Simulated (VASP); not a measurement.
A run of VASP 6.6.1 is set up as follows.

Contents of INCAR:

```
ALGO     = Normal         # electronic algorithm
EDIFF    = 1E-7           # SCF threshold, eV
ENCUT    = 520            # plane-wave cutoff, eV
GGA      = PE             # functional
ISIF     = 2              # what is computed and relaxed
ISMEAR   = 0              # smearing method
ISPIN    = 2              # spin polarisation
LASPH    = True           # aspherical terms in the spheres
LCHARG   = False          # write CHGCAR
LMAXMIX  = 4              # l up to which the mixer works
LORBIT   = 11             # projections on sites
LREAL    = False          # projectors in reciprocal space
LWAVE    = False          # write WAVECAR
MAGMOM   = 3.79 0         # initial moments
NBANDS   = 21             # bands
NELM     = 150            # most SCF steps
PREC     = Accurate       # precision mode
SIGMA    = 0.1            # smearing width, eV
```

File KPOINTS:

```
k-points
0
Gamma
  4 4 4
```

POSCAR

```
VI
1.0
    3.6437309865      0.0000000000      0.0000000000
    0.0000000000      3.6437309865      0.0000000000
    0.0000000000      0.0000000000      3.6437309865
V I
1 1
Direct
    0.0000000000      0.0000000000      0.0000000000
    0.5000000000      0.5000000000      0.5000000000
```

Potentials or basis: VASP PAW PBE potentials, release 64 (V_sv, I).

The run is started by

```bash
$ cat potpaw_PBE.64/V_sv/POTCAR potpaw_PBE.64/I/POTCAR > POTCAR
$ mpirun -np 1 vasp_std > vasp.out
```

**Question.** Estimate the pressure.

**Answer.** -0.1 GPa.

**Question.** Predict the net moment.

**Answer.** 3.68 μB per cell.

**Question.** Estimate the site moments.

**Answer.** V +3.01; I -0.06 μB.

Caveat: the k points lie up to 0.43 Å⁻¹ apart.

Time and hardware: the PBE single point behind this (2 atoms in its input) needed 12 s of wall time on one MPI rank of AMD EPYC 9R45 (Zen 5). The host was shared with other jobs, which can slow a run.
